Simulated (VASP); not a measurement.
Runs of VASP 6.6.1 on Ge. The structure is that of space group Fm-3m (No. 225), or close to it. The cells are those of the table. 

```tsv
task	cell	gap on the mesh (eV)	pressure (GPa)
electric field gradients	a = 2.964 Å, angles 60.0°, 1 atom	none	4.4
electric field gradients	a = 3.025 Å, angles 60.0°, 1 atom	none	0.0
single point	a = 2.964 Å, angles 60.0°, 1 atom	none	4.3
electric field gradients	a = 3.055 Å, angles 60.0°, 1 atom	none	(a)
electric field gradients	a = 3.085 Å, angles 60.0°, 1 atom	none	(b)
```

Alike in all rows: level PBE; potentials or basis VASP PAW PBE potentials, release 64 (Ge_d); no spin polarisation; k mesh 16 × 16 × 16; cutoff (eV) 520; smearing fermi-dirac 0.08 eV.

Problem. Estimate the missing entries.

Solution. (a) -1.8; (b) -3.3.

A k mesh can miss the band edges, and the runs leave out spin-orbit coupling on Ge.

A gap of «none» marks levels without a gap at the run's occupations.

Run times: 5 timed runs behind this took 8.7 to 13 s of wall time each (median 11 s), on one MPI rank of Intel Xeon 6975P-C (Granite Rapids). Among them: PBE single point, 8.7 s. Launch command: `mpirun -np 1 vasp_std > vasp.out`. The hosts were shared with other jobs.
